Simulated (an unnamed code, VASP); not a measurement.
One calculation of PtCl, two programs

```
Pt Cl
1.0
     0.00000    2.62718    2.62718
     2.62718    0.00000    2.62718
     2.62718    2.62718    0.00000
Pt Cl
1 1
Direct
  0.00000 0.00000 0.00000
  0.50000 0.50000 0.50000
```

Alike in both runs: functional PBE; k mesh 5 × 5 × 5; occupations tetrahedron; no spin polarisation.

The unnamed code relaxed the structure, and its values are those at the end. VASP's run is a single point on that final structure, the one shown.

|  | VASP | unnamed code |
| --- | --- | --- |
| version | VASP 6.6.1 | unnamed code |
| potentials or method | VASP PAW PBE potentials, release 64 (Pt, Cl), cutoff 500 eV | PAW plane waves |
| valence electrons in the cell | 17 | 25 |

```csv
,VASP,unnamed code,unnamed code less VASP
gap on the k mesh at the Fermi level (eV),none,none,-
pressure (GPa),0.0,0.0,+0.06
```

A gap of «none» marks a metal or a gap that the smearing closes. VASP's potentials hold 17 valence electrons a cell and the unnamed code's 25, so a difference there can come from the potentials and not from the codes. The unnamed code's warnings: band table not solved further, forces under tetrahedra, tetrahedron derivatives may miss energy slope.

The k mesh is coarse, so the values compare programs but aren't converged. Neither program's run includes spin-orbit coupling.

How long it took:

- unnamed code: 3.9 s of wall time on 1 thread of an Arm Neoverse V2, started by `dft run input.yaml --threads 1 --pin off --max-ram 2560MiB --backend cpu --events-out ev --progress --plain --runs-dir out`.

Each time is that of a single run on a host shared with other jobs, which can slow it. The unnamed code's time covers its whole relaxation, of 6 steps. The unnamed code was a development build.
